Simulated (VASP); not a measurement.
# Nb2P (an interface model) in VASP: single point with PBEsol+D4

Aim: the single point of Nb2P (an interface model) with PBEsol+D4.

Program: VASP 6.6.1. These are calculated values, not measurements. Logs are shortened: lines on timing, memory, paths and dates and some standing lists are left out, and cuts for length are marked.

## (1) The cell of the first run

The cell holds layers of an interface, 12 atoms: a = 3.192 Å, b = 4.450 Å, c = 25.920 Å, α = 90.00°, β = 90.00°, γ = 90.00°.

## (2) Single point, PBEsol+D4

The input, INCAR:

```
SYSTEM = Nb2P
ALGO = Normal ; DIPOL = 0.5 0.5 0.499
EDIFF = 1E-6 ; ENCUT = 400
GGA = PS ; GGA_COMPAT = .FALSE.
IDIPOL = 3 ; ISIF = 2
ISMEAR = 1 ; IVDW = 13
LASPH = .TRUE. ; LCHARG = .FALSE.
LDIPOL = .TRUE. ; LREAL = .FALSE.
LWAVE = .FALSE. ; NBANDS = 74
NELM = 120 ; NELMDL = -8
PREC = Accurate ; SIGMA = 0.1
```

The input, KPOINTS:

```
k-points
0
G
  10 8 1
  0 0 0
```

The input, POSCAR:

```
Nb2P
1.0
    3.1924731002      0.0000000000      0.0000000000
    0.0000000000      4.4501140185      0.0000000000
    0.0000000000      0.0000000000     25.9195382008
Nb P
8 4
Direct
    0.0000000000      0.0000000000      0.2700665400
    0.5000000000      0.5000000000      0.2700665400
    0.5000000000      1.0003401687      0.3598706898
    0.0000000000      0.4996598313      0.3598706898
    0.0000000000      0.9991214268      0.4523677304
    0.5000000000      0.5008785732      0.4523677304
    0.5000000000      1.0069612893      0.5453845730
    1.0000000000      0.4930387107      0.5453845730
    0.0000000000      0.5797391607      0.6419192453
    0.5000000000      0.9202608393      0.6419192453
    0.5000000000      0.0820064017      0.7243129484
    0.0000000000      0.4179935983      0.7243129484
```

Potentials or basis: VASP PAW PBE potentials, release 64 (Nb_sv, P).

On the command line:

```
$ cat potpaw_PBE.64/Nb_sv/POTCAR potpaw_PBE.64/P/POTCAR > POTCAR
$ mpirun -np 1 vasp_std > vasp.out
```

OUTCAR:

```text
SYSTEM = Nb2P
   EDIFF = 1E-6
   ENCUT = 400
   GGA = PS
   ISIF = 2
   ISMEAR = 1
   IVDW = 13
   LASPH = .TRUE.
   LREAL = .FALSE.
   NELM = 120
   NELMDL = -8
   PREC = Accurate

 ion  position               nearest neighbor table
   1  0.000  0.000  0.270-   2 2.74   2 2.74   2 2.74   2 2.74   3 2.82   3 2.82
   2  0.500  0.500  0.270-   1 2.74   1 2.74   1 2.74   1 2.74   4 2.82   4 2.82
   3  0.500  0.000  0.360-   4 2.74   4 2.74   4 2.74   4 2.74   1 2.82   1 2.82   5 2.88   5 2.88

   4  0.000  0.500  0.360-   3 2.74   3 2.74   3 2.74   3 2.74   2 2.82   2 2.82   6 2.88   6 2.88

   5  0.000  0.999  0.452-   6 2.73   6 2.73   6 2.74   6 2.74   3 2.88   3 2.88   7 2.89   7 2.89

   6  0.500  0.501  0.452-   5 2.73   5 2.73   5 2.74   5 2.74   4 2.88   4 2.88   8 2.89   8 2.89

   7  0.500  0.007  0.545-  10 2.53   8 2.69   8 2.69   8 2.79   8 2.79   5 2.89   5 2.89
   8  0.000  0.493  0.545-   9 2.53   7 2.69   7 2.69   7 2.79   7 2.79   6 2.89   6 2.89
   9  0.000  0.580  0.642-  10 2.20  10 2.20  12 2.25   8 2.53
  10  0.500  0.920  0.642-   9 2.20   9 2.20  11 2.25   7 2.53
  11  0.500  0.082  0.724-  12 2.19  12 2.19  10 2.25
  12  0.000  0.418  0.724-  11 2.19  11 2.19   9 2.25

  LATTYP: Found a simple orthorhombic cell.
 ALAT       =     3.1924731002
 B/A-ratio  =     1.3939393940
 C/A-ratio  =     8.1189527327

  Lattice vectors:

 A1 = (   3.1924731002,   0.0000000000,   0.0000000000)
 A2 = (   0.0000000000,   4.4501140185,   0.0000000000)
 A3 = (   0.0000000000,   0.0000000000,  25.9195382008)

Analysis of symmetry for initial positions (statically):
=====================================================================
 Subroutine PRICEL returns:
 Original cell was already a primitive cell.

 Routine SETGRP: Setting up the symmetry group for a
 simple orthorhombic supercell.

 Subroutine GETGRP returns: Found  4 space group operations
 (whereof  2 operations were pure point group operations)
 out of a pool of  8 trial point group operations.

The static configuration has the point symmetry C_1h.
 The point group associated with its full space group is C_2v.

Analysis of symmetry for dynamics (positions and initial velocities):
=====================================================================
 Subroutine PRICEL returns:
 Original cell was already a primitive cell.

 Routine SETGRP: Setting up the symmetry group for a
 simple orthorhombic supercell.

 Subroutine GETGRP returns: Found  4 space group operations
 (whereof  2 operations were pure point group operations)
 out of a pool of  8 trial point group operations.

The dynamic configuration has the point symmetry C_1h.
 The point group associated with its full space group is C_2v.

 Subroutine INISYM returns: Found  4 space group operations
 (whereof  2 operations are pure point group operations),
 and found     1 'primitive' translations

----------------------------------------------------------------------------------------

                                     Primitive cell

  volume of cell :     368.2355

  direct lattice vectors                    reciprocal lattice vectors
     3.192473100  0.000000000  0.000000000     0.313236782  0.000000000  0.000000000
     0.000000000  4.450114018  0.000000000     0.000000000  0.224713343  0.000000000
     0.000000000  0.000000000 25.919538201     0.000000000  0.000000000  0.038580934

  length of vectors
     3.192473100  4.450114018 25.919538201     0.313236782  0.224713343  0.038580934

  position of ions in fractional coordinates (direct lattice)
     0.000000000  0.000000000  0.270066540
     0.500000000  0.500000000  0.270066540
     0.500000000  0.000340169  0.359870690
     0.000000000  0.499659831  0.359870690
     0.000000000  0.999121427  0.452367730
     0.500000000  0.500878573  0.452367730
     0.500000000  0.006961289  0.545384573
     0.000000000  0.493038711  0.545384573
     0.000000000  0.579739161  0.641919245
     0.500000000  0.920260839  0.641919245
     0.500000000  0.082006402  0.724312948
     0.000000000  0.417993598  0.724312948

  ion indices of the primitive-cell ions
   primitive index   ion index
                 1           1
                 2           2
                 3           3
                 4           4
[... 25 lines left out ...]
     0.031323678  0.028089168  0.038580934

  Shift w.r.t. Gamma in fractional coordinates (k-lattice)
     0.000000000  0.000000000  0.000000000

 Subroutine IBZKPT returns following result:
 ===========================================

 Found     30 irreducible k-points:

 Following reciprocal coordinates:
            Coordinates               Weight
  0.000000  0.000000  0.000000      1.000000
  0.100000  0.000000  0.000000      2.000000
  0.200000  0.000000  0.000000      2.000000
  0.300000  0.000000  0.000000      2.000000
  0.400000  0.000000  0.000000      2.000000
  0.500000  0.000000  0.000000      1.000000
[... 16 lines left out ...]
  0.400000  0.375000  0.000000      4.000000
  0.500000  0.375000  0.000000      2.000000
 [... further k-points ...]
   k-points           NKPTS =     30   k-points in BZ     NKDIM =     30   number of bands    NBANDS=     74
   number of dos      NEDOS =    301   number of ions     NIONS =     12
   total plane-waves  NPLWV = 129600
   dimension x,y,z NGX =    24 NGY =   30 NGZ =  180
   dimension x,y,z NGXF=    48 NGYF=   60 NGZF=  360
   ions per type =               8   4
   NGX,Y,Z   is equivalent  to a cutoff of  12.50, 11.21, 11.55 a.u.
   NGXF,Y,Z  is equivalent  to a cutoff of  25.00, 22.41, 23.09 a.u.
 SYSTEM =  Nb2P
   PREC   = accura    normal or accurate (medium, high low for compatibility)
   ISTART =      0    job   : 0-new  1-cont  2-samecut
   ICHARG =      2    charge: 1-file 2-atom 10-const
   ISPIN  =      1    spin polarized calculation?
   LNONCOLLINEAR =      F non collinear calculations
   LSORBIT =      F    spin-orbit coupling
   LASPH  =      T    aspherical Exc in radial PAW
   ENCUT  =  400.0 eV  29.40 Ry    5.42 a.u.   5.21  7.26 42.27*2*pi/ulx,y,z
   NELM   =    120;   NELMIN=  2; NELMDL= -8     # of ELM steps
   EDIFF  = 0.1E-05   stopping-criterion for ELM
   LREAL  =      F    real-space projection
   EDIFFG = 0.1E-04   stopping-criterion for IOM
   NSW    =      0    number of steps for IOM
   IBRION =     -1    ionic relax: 0-MD 1-quasi-New 2-CG
   NFREE  =      0    steps in history (QN), initial steepest desc. (CG)
   ISIF   =      2    stress and relaxation
   ISYM   =      2    0-nonsym 1-usesym 2-fastsym
   POTIM  = 0.5000    time-step for ionic-motion
   TEBEG  =    0.0;   TEEND  =   0.0 temperature during run
   PSTRESS=    0.0 pullay stress
   NELECT =     124.0000    total number of electrons
   NUPDOWN=      -1.0000    fix difference up-down
   EMIN   =  10.00;   EMAX   =-10.00  energy-range for DOS
   EFERMI =   0.00;   METHOD = LEGACY
   ISMEAR =     1;   SIGMA  =   0.10  broadening in eV -4-tet -1-fermi 0-gaus
   EFERMI_NEDOS =   21; number of points for ismear=-14 and -15
   IALGO  =     38    algorithm
   IMIX   =      4    mixing-type and parameters
     AMIX     =   0.40;   BMIX     =  1.00
     AMIX_MAG =   1.60;   BMIX_MAG =  1.00
  volume/ion in A,a.u.               =      30.69       207.08
  Fermi-wavevector in a.u.,A,eV,Ry     =   1.138956  2.152314 17.649752  1.297220
  Thomas-Fermi vector in A             =   2.275660
   LORBIT       =      0    0 simple, 1 ext, 2 COOP (PROOUT), +10 PAW based schemes
   GGA     = PS    functional components
   LHFCALC =     F    Hartree Fock is set to
   AEXX    =    0.0000 exact exchange contribution
   IVDW    =    13    specifies the selected vdW correction
   LEPSILON=     F    determine dielectric tensor
   LRPA    =     F    only Hartree local field effects (RPA)
 non-spin polarized calculation
 Methfessel and Paxton  Order N= 1 SIGMA  =   0.10
  energy-cutoff  :      400.00
  volume of cell :      368.24
 maximum number of plane-waves:      6732
 NGX is ok and might be reduce to    24
   NGX = 11   NGY = 15   NGZ = 85

 dipolmoment           0.000000      0.000000      1.085351 electrons x Angstroem

 number of electron     124.0000005 magnetization

 dipolmoment           0.000000      0.000000     -0.023480 electrons x Angstroem

 Free energy of the ion-electron system (eV)
  ---------------------------------------------------
  ext. energy  EPLUGINS =         0.00000000
  ---------------------------------------------------
  free energy    TOTEN  =      -107.94884165 eV

  energy without entropy =     -107.95502189  energy(sigma->0) =     -107.95090173

 E-fermi :   3.9015     XC(G=0):  -7.3668

 val. band max:        3.8980014199   @ k =   0.2000   0.2500   0.0000
 cond. band min:       3.9061678042   @ k =   0.3000   0.2500   0.0000
 fundamental gap:      0.0081663843
 Fermi energy:         3.9015093476

 k-point     1 :       0.0000    0.0000    0.0000
  band No.  band energies     occupation
      1     -50.5316      2.00000
      2     -50.4366      2.00000
      3     -50.2691      2.00000
      4     -50.1800      2.00000
      5     -50.1555      2.00000
      6     -50.0801      2.00000
[... 1837 lines left out ...]
     73       7.1107      0.00000
     74       7.1144      0.00000

 [... further k-points ...]

------------------------ aborting loop because EDIFF is reached ----------------------------------------

 vacuum level on the upper side and lower side of the slab       (xc-potential included)        -0.289         0.036

  DFT-D4 for vdW energy calculation

  Edisp (eV):   -2.18054

  FORCE on cell =-STRESS in cart. coord.  units (eV):
  Direction    XX          YY          ZZ          XY          YZ          ZX
  --------------------------------------------------------------------------------------
  -------------------------------------------------------------------------------------
  Total       1.64999    -1.20117    -0.82738     0.00000     0.00000     0.00000
  in kB       7.17905    -5.22624    -3.59992     0.00000     0.00000     0.00000
  external pressure =       -0.55 kB  Pullay stress =        0.00 kB

 VOLUME and BASIS-vectors are now :
 -----------------------------------------------------------------------------
  energy-cutoff  :      400.00
  volume of cell :      368.24
      direct lattice vectors                 reciprocal lattice vectors
     3.192473100  0.000000000  0.000000000     0.313236782  0.000000000  0.000000000
     0.000000000  4.450114018  0.000000000     0.000000000  0.224713343  0.000000000
     0.000000000  0.000000000 25.919538201     0.000000000  0.000000000  0.038580934

 POSITION                                       TOTAL-FORCE (eV/Angst)
 -----------------------------------------------------------------------------------
      0.00000      0.00000      7.00000         0.000000      0.047366      0.001494
      1.59624      2.22506      7.00000         0.000000     -0.047366      0.001494
      1.59624      0.00151      9.32768         0.000000      0.001491      0.002687
      0.00000      2.22354      9.32768         0.000000     -0.001491      0.002687
      0.00000      4.44620     11.72516         0.000000     -0.002044     -0.000079
      1.59624      2.22897     11.72516         0.000000      0.002044     -0.000079
      1.59624      0.03098     14.13612         0.000000     -0.009673     -0.012531
      0.00000      2.19408     14.13612         0.000000      0.009673     -0.012531
      0.00000      2.57991     16.63825         0.000000      0.025380      0.009017
      1.59624      4.09527     16.63825         0.000000     -0.025380      0.009017
      1.59624      0.36494     18.77386         0.000000      0.023424     -0.000590
      0.00000      1.86012     18.77386         0.000000     -0.023424     -0.000590
 -----------------------------------------------------------------------------------
    total drift:                                0.000000      0.000000      0.001712

  FREE ENERGIE OF THE ION-ELECTRON SYSTEM (eV)
  ---------------------------------------------------
  free  energy   TOTEN  =      -110.1293819518 eV

  energy  without entropy=     -110.1355621866  energy(sigma->0) =     -110.13144203

 vacuum level on the upper side and lower side of the slab         8.192         8.515
```

It took 45 min on 1 thread of Intel Xeon 8259CL, shared host; peak memory 0.6 GiB.

What came out:

```yaml
Free_energy: -110.1294 eV
Largest_force: 0.047 eV/Å
Band_gap_on_the_k_mesh: zero (bands 62 and 63 overlap by 1.08 eV)
Dispersion_energy_per_atom: -0.182 eV
```

Forces in eV/Å, atoms in the order of the input:
```
Nb   0.000  0.047  0.001
Nb   0.000 -0.047  0.001
Nb   0.000  0.001  0.003
Nb   0.000 -0.001  0.003
Nb   0.000 -0.002  0.000
Nb   0.000  0.002  0.000
Nb   0.000 -0.010 -0.013
Nb   0.000  0.010 -0.013
P    0.000  0.025  0.009
P    0.000 -0.025  0.009
P    0.000  0.023 -0.001
P    0.000 -0.023 -0.001
```

Levels at points of the mesh, in eV from the Fermi level:
| k point | band 59 | band 60 | band 61 | band 62 | band 63 | band 64 |
| --- | --- | --- | --- | --- | --- | --- |
| (0.00, 0.00, 0.00) | -0.38 | -0.27 | -0.20 | 0.06 | 0.11 | 1.04 |
| (0.50, 0.00, 0.00) | -0.60 | -0.60 | -0.44 | -0.44 | -0.20 | -0.20 |
| (0.00, 0.50, 0.00) | 0.29 | 0.30 | 0.36 | 0.58 | 0.60 | 0.78 |
| (0.50, 0.50, 0.00) | 0.16 | 0.16 | 0.57 | 0.57 | 1.25 | 1.25 |

Caveat: the PAW data sets were made with another functional, which shifts forces and pressure a little.
